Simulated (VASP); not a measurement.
**Sc2Al: single point with PBEsol**

Sc2Al:

```xyz
6
Lattice="4.8509 0.0000 0.0000 -2.4254 4.3060 0.0000 0.0000 0.0000 6.0855" Properties=species:S:1:pos:R:3 pbc="T T T"
Sc    0.0000    0.0000    0.0000
Sc    0.0000    0.0000    3.0427
Sc    0.0000    2.8707    4.5641
Sc    2.4254    1.4353    1.5214
Al    0.0000    2.8707    1.5214
Al    2.4254    1.4353    4.5641
```

This cell differs from its parent crystal: strain +0.0250 x Voigt [0, 1, 0, 0, 0, 0].

- Program: VASP 6.6.1
- Task: single point
- Functional: PBEsol
- Potentials or basis: VASP PAW PBE potentials, release 64 (Sc_sv, Al)
- Cutoff: 520 eV
- k mesh: 12 × 12 × 8
- Occupations: gaussian, width 0.15 eV
- Spin: no spin polarisation

| Property | Result |
| --- | --- |
| Pressure | -1.7 GPa |
| Largest force | 0.131 eV/Å |
| Band gap on the k mesh | zero (bands 25 and 26 overlap by 0.72 eV) |

Forces in eV/Å, atoms in the order of the input:
```
Sc   0.000  0.000  0.000
Sc   0.000  0.000  0.000
Sc   0.000  0.052  0.000
Sc   0.000 -0.052  0.000
Al   0.000  0.131  0.000
Al   0.000 -0.131  0.000
```

Stress tensor (GPa, compression positive):
```
-1.08  0.00  0.00
 0.00 -3.55  0.00
 0.00  0.00 -0.48
```

Levels at points of the mesh, in eV from the Fermi level:
```
           k point  band 23  band 24  band 25  band 26  band 27  band 28
(0.00, 0.00, 0.00)    -0.67    -0.59    -0.36    -0.34    -0.10    -0.04
(0.50, 0.00, 0.00)    -0.97    -0.92    -0.68     0.22     0.39     0.81
(0.00, 0.50, 0.00)    -1.02    -0.77    -0.62     0.28     0.31     0.75
(0.00, 0.00, 0.50)    -1.00    -1.00     0.10     0.10     0.13     0.13
(0.50, 0.00, 0.50)    -0.93    -0.93     0.19     0.19     0.54     0.54
(0.00, 0.50, 0.50)    -0.82    -0.82     0.23     0.23     0.47     0.47
```

Run time: 34 min on 1 thread of Intel Xeon 8259CL (shared host), peak memory 0.78 GiB.

Caveat: the cell differs from its parent crystal (strain +0.0250 x Voigt [0, 1, 0, 0, 0, 0]); the PAW data sets were made with another functional, which shifts forces and pressure a little.
